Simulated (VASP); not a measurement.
Write the native input for VASP 6.6.1 that does the following.

```yaml
Task: single point
Functional: PBE
Potentials_or_basis: VASP PAW PBE potentials, release 64 (Rb_sv)
Cutoff: 500 eV
k_mesh: 14 × 14 × 14
Occupations: gaussian, width 0.1 eV
Spin: no spin polarisation
Dipole_correction: no
Further_INCAR_settings: ALGO = Normal; EDIFF = 1e-06; NBANDS = 10
```

The structure of Rb lies in POSCAR:

```
Rb
1.0
   -2.8025000000      2.8025000000      2.8025000000
    2.8025000000     -2.8025000000      2.8025000000
    2.8025000000      2.8025000000     -2.8025000000
Rb
1
Direct
    0.0000000000      0.0000000000      0.0000000000
```

These files were run (other wordings do the same):

INCAR

```
SYSTEM = Rb
  ALGO = Normal
  EDIFF = 1E-6
  ENCUT = 500
  GGA = PE
  GGA_COMPAT = .FALSE.
  ISIF = 2
  ISMEAR = 0
  LASPH = .TRUE.
  LCHARG = .FALSE.
  LREAL = .FALSE.
  LWAVE = .FALSE.
  NBANDS = 10
  NELM = 120
  PREC = Accurate
  SIGMA = 0.1
```

KPOINTS

```
k-points
0
G
  14 14 14
  0 0 0
```

Potentials or basis: VASP PAW PBE potentials, release 64 (Rb_sv).

The run is started by

```console
$ cat potpaw_PBE.64/Rb_sv/POTCAR > POTCAR
$ mpirun -np 1 vasp_std > vasp.out
```

It gave:

| Item | Value |
| --- | --- |
| Pressure | 0.1 GPa |
| Band gap on the k mesh | zero (an odd number of electrons rules out a gap without spin polarisation) |

It took 37 s on 1 thread of Intel Xeon 8481C, with other jobs on the host, peak memory 0.24 GiB.
